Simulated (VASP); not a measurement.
# CdI2 (P-3m1) in VASP: single point with r2SCAN

Aim: the single point of CdI2 with r2SCAN.

All numbers are computed with VASP 6.6.1; they aren't measurements. Logs are shortened: lines on timing, memory, paths and dates and some standing lists are left out, and cuts for length are marked.

## 1. The cell of the first run

Symmetry: P-3m1, No. 164, trigonal system. The conventional cell has a = 4.314 Å, b = 4.314 Å, c = 6.971 Å, α = 90.00°, β = 90.00°, γ = 120.00°. Within 4.0 Å of Cd (site symmetry -3m) lie 6 I at 3.04 Å. Within 4.0 Å of I (site symmetry 3m) lie 3 Cd at 3.04 Å.

## 2. Single point, r2SCAN, non-collinear spin, zero start, spin-orbit coupling (37.45 Å³/atom)

The input, POSCAR:

```
CdI2
1.0
    4.3135851596      0.0000000000      0.0000000000
   -2.1567925798      3.7356743296      0.0000000000
    0.0000000000      0.0000000000      6.9714623197
Cd I
1 2
Direct
    0.0000000000      0.0000000000      0.0000000000
    0.3333333333      0.6666666667      0.2492000000
    0.6666666667      0.3333333333      0.7508000000
```

The input, INCAR.step1:

```
PREC = Accurate
ENCUT = 550
ISMEAR = 0
SIGMA = 0.05
LREAL = F
LASPH = T
NELM = 200
MAGMOM = 0 0 0 0 0 0 0 0 0
LSORBIT = T
GGA_COMPAT = F
NBANDS = 39
GGA = PE
ALGO = Normal
EDIFF = 1E-5
LWAVE = T
LCHARG = F
```

The input, INCAR.step2:

```
PREC = Accurate
ENCUT = 550
EDIFF = 1E-6
ISMEAR = 0
SIGMA = 0.05
LREAL = F
LASPH = T
NELM = 200
ALGO = Normal
ISIF = 2
LWAVE = F
LCHARG = F
MAGMOM = 0 0 0 0 0 0 0 0 0
LORBIT = 11
LSORBIT = T
GGA_COMPAT = F
LORBMOM = T
METAGGA = R2SCAN
LMIXTAU = T
NBANDS = 39
ISTART = 1
```

The input, KPOINTS:

```
regular mesh
0
Gamma
  6 6 4
```

Potentials or basis: VASP PAW PBE potentials, release 64 (Cd, I).

Started as:

```
cat potpaw_PBE.64/Cd/POTCAR potpaw_PBE.64/I/POTCAR > POTCAR
cp INCAR.step1 INCAR
mpirun -np 1 vasp_ncl > vasp.out
cp INCAR.step2 INCAR
mpirun -np 1 vasp_ncl > vasp.out
```

OUTCAR:

```text
PREC = Accurate
   ENCUT = 550
   EDIFF = 1E-6
   ISMEAR = 0
   LREAL = F
   LASPH = T
   NELM = 200
   ISIF = 2
   LORBIT = 11
   LSORBIT = T
   METAGGA = R2SCAN
   ISTART = 1

 ion  position               nearest neighbor table
   1  0.000  0.000  0.000-   2 3.04   3 3.04   2 3.04   3 3.04   3 3.04   2 3.04
   2  0.333  0.667  0.249-   1 3.04   1 3.04   1 3.04
   3  0.667  0.333  0.751-   1 3.04   1 3.04   1 3.04

  LATTYP: Found a hexagonal cell.
 ALAT       =     4.3135851596
 C/A-ratio  =     1.6161642953

  Lattice vectors:

 A1 = (   4.3135851596,   0.0000000000,   0.0000000000)
 A2 = (  -2.1567925798,   3.7356743296,   0.0000000000)
 A3 = (   0.0000000000,   0.0000000000,   6.9714623197)

Analysis of symmetry for initial positions (statically):
=====================================================================
 Subroutine PRICEL returns:
 Original cell was already a primitive cell.

 Routine SETGRP: Setting up the symmetry group for a
 hexagonal supercell.

 Subroutine GETGRP returns: Found 12 space group operations
 (whereof 12 operations were pure point group operations)
 out of a pool of 24 trial point group operations.

The static configuration has the point symmetry D_3d.

Analysis of symmetry for dynamics (positions and initial velocities):
=====================================================================
 Subroutine PRICEL returns:
 Original cell was already a primitive cell.

 Routine SETGRP: Setting up the symmetry group for a
 hexagonal supercell.

 Subroutine GETGRP returns: Found 12 space group operations
 (whereof 12 operations were pure point group operations)
 out of a pool of 24 trial point group operations.

The dynamic configuration has the point symmetry D_3d.

Analysis of structural, dynamic, and magnetic symmetry:
=====================================================================
 Subroutine PRICEL returns:
 Original cell was already a primitive cell.

 Routine SETGRP: Setting up the symmetry group for a
 hexagonal supercell.

 Subroutine GETGRP returns: Found 12 space group operations
 (whereof 12 operations were pure point group operations)
 out of a pool of 24 trial point group operations.

The overall configuration has the point symmetry D_3d.

 Subroutine INISYM returns: Found 12 space group operations
 (whereof 12 operations are pure point group operations),
 and found     1 'primitive' translations

----------------------------------------------------------------------------------------

                                     Primitive cell

  volume of cell :     112.3392

  direct lattice vectors                    reciprocal lattice vectors
     4.313585160  0.000000000  0.000000000     0.231825723  0.133844644  0.000000000
    -2.156792580  3.735674330  0.000000000     0.000000000  0.267689288  0.000000000
     0.000000000  0.000000000  6.971462320     0.000000000  0.000000000  0.143441929

  length of vectors
     4.313585160  4.313585160  6.971462320     0.267689288  0.267689288  0.143441929

  position of ions in fractional coordinates (direct lattice)
     0.000000000  0.000000000  0.000000000
     0.333333333  0.666666667  0.249200000
     0.666666667  0.333333333  0.750800000

  ion indices of the primitive-cell ions
   primitive index   ion index
                 1           1
                 2           2
                 3           3

----------------------------------------------------------------------------------------

 KPOINTS: regular mesh

Automatic generation of k-mesh.
 Grid dimensions read from file:
 generate k-points for:    6    6    4

 Generating k-lattice:

  Cartesian coordinates                     Fractional coordinates (reciprocal lattice)
[... 96 lines left out ...]

 number of electron      25.9999996 magnetization       0.0000000      0.0000000      0.0000000

 number of electron      25.9999996 magnetization      -0.0000000     -0.0000000     -0.0000000

 number of electron      25.9999996 magnetization       0.0000000      0.0000000     -0.0000000

 number of electron      25.9999996 magnetization      -0.0000000     -0.0000000      0.0000000

 Free energy of the ion-electron system (eV)
  ---------------------------------------------------
  ext. energy  EPLUGINS =         0.00000000
  ---------------------------------------------------
  free energy    TOTEN  =       -71.64179749 eV

  energy without entropy =      -71.64179749  energy(sigma->0) =      -71.64179749

 E-fermi :   1.8295     XC(G=0):  -8.7742

 val. band max:        1.5646138461   @ k =   0.0000   0.0000   0.5000
 cond. band min:       4.0278640331   @ k =   0.5000  -0.0000   0.5000
 fundamental gap:      2.4632501870
 Fermi energy:         1.8295177634

 k-point     1 :       0.0000    0.0000    0.0000
  band No.  band energies     occupation
      1     -10.9897      1.00000
      2     -10.9897      1.00000
      3     -10.3346      1.00000
      4     -10.3346      1.00000
      5      -6.8482      1.00000
      6      -6.8482      1.00000
[... 973 lines left out ...]
     37      10.7253      0.00000
     38      10.7254      0.00000
 [bands above 38 left out]

------------------------ aborting loop because EDIFF is reached ----------------------------------------

  FORCE on cell =-STRESS in cart. coord.  units (eV):
  Direction    XX          YY          ZZ          XY          YZ          ZX
  --------------------------------------------------------------------------------------
  -------------------------------------------------------------------------------------
  Total       -0.3208170     -0.3208170     -0.2314872      0.0000000      0.0000000      0.0000000
  in kB       -4.5754797     -4.5754797     -3.3014622      0.0000000      0.0000000      0.0000000
  external PRESSURE =      -4.1508072 kB  Pullay stress =       0.0000000 kB

 VOLUME and BASIS-vectors are now :
 -----------------------------------------------------------------------------
  energy-cutoff  :      550.00
  volume of cell :      112.34
      direct lattice vectors                 reciprocal lattice vectors
     4.313585160  0.000000000  0.000000000     0.231825723  0.133844644  0.000000000
    -2.156792580  3.735674330  0.000000000     0.000000000  0.267689288  0.000000000
     0.000000000  0.000000000  6.971462320     0.000000000  0.000000000  0.143441929

 POSITION                                       TOTAL-FORCE (eV/Angst)
 -----------------------------------------------------------------------------------
      0.00000      0.00000      0.00000        -0.000000      0.000000      0.000000
     -0.00000      2.49045      1.73729         0.000000     -0.000000     -0.174141
      2.15679      1.24522      5.23417        -0.000000      0.000000      0.174141
 -----------------------------------------------------------------------------------
    total drift:                                0.000000      0.000000      0.000000

  FREE ENERGIE OF THE ION-ELECTRON SYSTEM (eV)
  ---------------------------------------------------
  free  energy   TOTEN  =       -71.6417974887 eV

  energy  without entropy=      -71.6417974887  energy(sigma->0) =      -71.64179749

 orbital moment (x)

 # of ion     p       d       tot
 ----------------------------------------
  1         0.000   0.000   0.000
  2         0.000  -0.000   0.000
  3         0.000  -0.000   0.000
 ----------------------------------------
            0.000  -0.000   0.000

 orbital moment (y)

 # of ion     p       d       tot
 ----------------------------------------
  1        -0.000   0.000  -0.000
  2        -0.000  -0.000  -0.000
  3        -0.000  -0.000  -0.000
 ----------------------------------------
           -0.000  -0.000  -0.000

 orbital moment (z)

 # of ion     p       d       tot
 ----------------------------------------
  1         0.000   0.000   0.000
  2         0.000  -0.000  -0.000
  3         0.000   0.000   0.000
 ----------------------------------------
            0.000   0.000   0.000

 Spin-Orbit-Coupling matrix elements

 Ion:    1  E_soc:     -0.0520407
 l=   1
     0.0000000    -0.0019520    -0.0019642
    -0.0019520     0.0000000    -0.0019520
    -0.0019642    -0.0019520     0.0000000
 l=   2
     0.0000000    -0.0013469     0.0000000    -0.0013469    -0.0053635
    -0.0013469     0.0000000    -0.0040160    -0.0013690    -0.0013469
     0.0000000    -0.0040160     0.0000000    -0.0040160     0.0000000
    -0.0013469    -0.0013690    -0.0040160     0.0000000    -0.0013469
    -0.0053635    -0.0013469     0.0000000    -0.0013469     0.0000000
 l=   3
     0.0000000     0.0000000     0.0000000     0.0000000     0.0000000     0.0000000     0.0000000
     0.0000000     0.0000000     0.0000000     0.0000000     0.0000000     0.0000000     0.0000000
     0.0000000     0.0000000     0.0000000     0.0000000     0.0000000     0.0000000     0.0000000
     0.0000000     0.0000000     0.0000000     0.0000000     0.0000000     0.0000000     0.0000000
[... 29 lines left out ...]
 l=   2
     0.0000000    -0.0000073     0.0000000    -0.0000073    -0.0000271
    -0.0000073     0.0000000    -0.0000087     0.0000036    -0.0000073
     0.0000000    -0.0000087     0.0000000    -0.0000087     0.0000000
    -0.0000073     0.0000036    -0.0000087     0.0000000    -0.0000073
    -0.0000271    -0.0000073     0.0000000    -0.0000073     0.0000000
 l=   3
     0.0000000     0.0000000     0.0000000     0.0000000     0.0000000     0.0000000     0.0000000
     0.0000000     0.0000000     0.0000000     0.0000000     0.0000000     0.0000000     0.0000000
     0.0000000     0.0000000     0.0000000     0.0000000     0.0000000     0.0000000     0.0000000
     0.0000000     0.0000000     0.0000000     0.0000000     0.0000000     0.0000000     0.0000000
     0.0000000     0.0000000     0.0000000     0.0000000     0.0000000     0.0000000     0.0000000
     0.0000000     0.0000000     0.0000000     0.0000000     0.0000000     0.0000000     0.0000000
     0.0000000     0.0000000     0.0000000     0.0000000     0.0000000     0.0000000     0.0000000

 total charge

# of ion       s       p       d       tot
------------------------------------------
    1        0.357   0.212   9.596  10.165
    2        1.514   2.811   0.012   4.338
    3        1.514   2.811   0.012   4.338
--------------------------------------------------
tot          3.384   5.835   9.621  18.840

 magnetization (x)

# of ion       s       p       d       tot
------------------------------------------
    1       -0.000   0.000   0.000  -0.000
    2        0.000   0.000  -0.000   0.000
    3        0.000   0.000  -0.000   0.000
--------------------------------------------------
tot          0.000   0.000  -0.000   0.000

 magnetization (y)

# of ion       s       p       d       tot
------------------------------------------
    1        0.000  -0.000   0.000  -0.000
    2        0.000   0.000   0.000   0.000
    3       -0.000   0.000   0.000  -0.000
--------------------------------------------------
tot          0.000  -0.000   0.000   0.000

 magnetization (z)

# of ion       s       p       d       tot
------------------------------------------
    1        0.000  -0.000   0.000  -0.000
    2        0.000   0.000   0.000   0.000
    3        0.000   0.000   0.000   0.000
--------------------------------------------------
tot          0.000  -0.000   0.000  -0.000
```

It took 18 min on 1 thread of Intel Xeon Platinum 8259CL at 2.50GHz (Skylake/Cascade Lake), shared host; peak memory 0.72 GiB.

What came out:

```yaml
Free_energy: -71.6418 eV
Pressure: -0.4 GPa
Largest_force: 0.174 eV/Å
Net_moment: 0.00 μB per cell
Valence_electrons_inside_the_program's_atomic_spheres: Cd 10.16; I 4.34
```

Forces on the atoms (eV/Å):
```
Cd   0.000  0.000  0.000
I    0.000  0.000 -0.174
I    0.000  0.000  0.174
```

Moments on the atoms (μB; x, y, z):
```
Cd  0.00 0.00 0.00
I   0.00 0.00 0.00
I   0.00 0.00 0.00
```

Caveat: the PAW data sets were made with another functional, which shifts forces and pressure a little.
